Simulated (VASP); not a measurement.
Input of a VASP 6.6.1 run:

File POSCAR:

```
As
1.0
    3.5185784802      0.0000000000      0.0000000000
   -1.7592892401      3.0471783491      0.0000000000
    0.0000000000      0.0000000000     17.3956058377
As
2
Direct
    0.3333333333      0.6666666667      0.4598862537
    0.6666666667      0.3333333333      0.5401137463
```

Contents of INCAR.step1:

```
PREC     = Accurate       # precision mode
ENCUT    = 400            # plane-wave cutoff, eV
EDIFF    = 1E-5           # SCF threshold, eV
ISMEAR   = 0              # smearing method
SIGMA    = 0.03           # smearing width, eV
LREAL    = False          # projectors in reciprocal space
LASPH    = True           # aspherical terms in the spheres
NELM     = 120            # most SCF steps
ALGO     = Normal         # electronic algorithm
ISIF     = 2              # what is computed and relaxed
LWAVE    = True           # write WAVECAR
LDIPOL   = True         
IDIPOL   = 3            
DIPOL    = 0.5 0.5 0.500
NBANDS   = 12             # bands
GGA      = PE             # functional
GGA_COMPAT= False        
NELMDL   = -8
```

Contents of INCAR.step2:

```
PREC     = Accurate       # precision mode
ENCUT    = 400            # plane-wave cutoff, eV
EDIFF    = 1E-6           # SCF threshold, eV
ISMEAR   = 0              # smearing method
SIGMA    = 0.03           # smearing width, eV
LREAL    = False          # projectors in reciprocal space
LASPH    = True           # aspherical terms in the spheres
NELM     = 120            # most SCF steps
ALGO     = Normal         # electronic algorithm
ISIF     = 2              # what is computed and relaxed
LWAVE    = False          # write WAVECAR
LCHARG   = True           # write CHGCAR
LDIPOL   = True         
IDIPOL   = 3            
DIPOL    = 0.5 0.5 0.500
GGA      = PE             # functional
LHFCALC  = True           # exact exchange
HFSCREEN = 0.2079         # screening, 1/A
PRECFOCK = Normal       
LELF     = True           # ELF
LVHAR    = True         
LVACPOTAV= True         
NBANDS   = 12             # bands
ISTART   = 1            
GGA_COMPAT= False
```

File KPOINTS:

```
regular mesh
0
Gamma
  6 6 1
```

Potentials or basis: VASP PAW PBE potentials, release 64 (As).

Run with:

```console
$ cat potpaw_PBE.64/As/POTCAR > POTCAR
$ cp INCAR.step1 INCAR
$ mpirun -np 1 vasp_std > vasp.out
$ cp INCAR.step2 INCAR
$ mpirun -np 1 vasp_std > vasp.out
```

(1) What does it give for the band gap on the k mesh?

(2) Predict the largest force.

Answers

(1) 2.08 eV (least direct gap 3.00 eV).

(2) 0.255 eV/Å.

Caveat: the PAW data sets were made with another functional, which shifts forces and pressure a little.

The HSE06 single point behind this (2 atoms in its input) needed 4.9 min (wall time) on one MPI rank of Intel Xeon 8481C. The host was shared with other jobs, which can slow a run.
